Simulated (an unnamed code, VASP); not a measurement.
One calculation of N, two programs

File INCAR:

```
  PREC = Accurate
  ENCUT = 600
  EDIFF = 1E-7
  ISMEAR = 0
  SIGMA = 0.02
  LREAL = False
  LASPH = True
  NELM = 80
  ALGO = Normal
  ISIF = 3
  LWAVE = False
  LCHARG = False
  GGA = PE
  IBRION = 2
  NSW = 70
  EDIFFG = -0.02
```

KPOINTS

```
Automatic mesh
0
Gamma
  4 4 4
```

The input POSCAR:

```
N
1.0
    5.6589943538      0.0000000000      0.0000000000
    0.0000000000      5.6589943538      0.0000000000
    0.0000000000      0.0000000000      5.6589943538
N
8
Direct
    0.0561888079      0.0561888079      0.0561888079
    0.4438111921      0.9438111921      0.5561888079
    0.5561888079      0.4438111921      0.9438111921
    0.9438111921      0.5561888079      0.4438111921
    0.9438111921      0.9438111921      0.9438111921
    0.5561888079      0.0561888079      0.4438111921
    0.4438111921      0.5561888079      0.0561888079
    0.0561888079      0.4438111921      0.5561888079
```

Input for the unnamed code:

```yaml
crystal:
  lattice:
    - [5.6589943538, 0.0, 0.0]
    - [0.0, 5.6589943538, 0.0]
    - [0.0, 0.0, 5.6589943538]
  atoms:
    - { symbol: "N", position: [0.0561888079, 0.0561888079, 0.0561888079] }
    - { symbol: "N", position: [0.4438111921, 0.9438111921, 0.5561888079] }
    - { symbol: "N", position: [0.5561888079, 0.4438111921, 0.9438111921] }
    - { symbol: "N", position: [0.9438111921, 0.5561888079, 0.4438111921] }
    - { symbol: "N", position: [0.9438111921, 0.9438111921, 0.9438111921] }
    - { symbol: "N", position: [0.5561888079, 0.0561888079, 0.4438111921] }
    - { symbol: "N", position: [0.4438111921, 0.5561888079, 0.0561888079] }
    - { symbol: "N", position: [0.0561888079, 0.4438111921, 0.5561888079] }
basis:
  ecutwfc: 420
kpoints:
  mp_grid: { grid: [4, 4, 4] }
hamiltonian:
  xc: pbe
scf:
  occupations: { method: gaussian, width: 0.02 }
output:
  forces: true
  stress: true
  eigenvalues: true
relax:
  adjacent_minimum: "off"
  f_tol: 0.02
  max_steps: 50
  cell: { stress_tol: 0.03 }
```

Alike in both runs: task relaxation of cell and atoms; functional PBE; k mesh 4 × 4 × 4; occupations gaussian, width 0.02 eV; no spin polarisation.

|  | VASP | unnamed code |
| --- | --- | --- |
| version | VASP 6.6.1 | unnamed code |
| potentials or method | VASP PAW PBE potentials, release 64 (N), cutoff 600 eV | scalar-relativistic, plane waves, PAW |
| valence electrons in the cell | 40 | 40 |

```tsv
	VASP	unnamed code	unnamed code less VASP
gap on the k mesh at the Fermi level, each at its own relaxed structure (eV)	7.43	7.69	+0.262
relaxed volume (Å³/atom)	26.25	29.01	+2.767
relaxed cell length with the largest relative difference (Å)	5.944	6.146	+0.2019
```

One of these differences is far larger than is usual between the two programs; its cause wasn't traced.

Noted on VASP's run: the standard files for N, O and F lose accuracy on very short bonds; the volume moved by over 15 %.

How long it took:

- unnamed code: 29 s of wall time on 2 threads of an Arm Neoverse V1, started by `dft run input.yaml --threads 2 --pin off --max-ram 5120MiB --backend cpu --events-out ev --progress --plain --runs-dir out`.

Each time is that of a single run on a shared host, so it is rough. The unnamed code's time covers its whole relaxation, of 16 steps. The unnamed code was a development build.
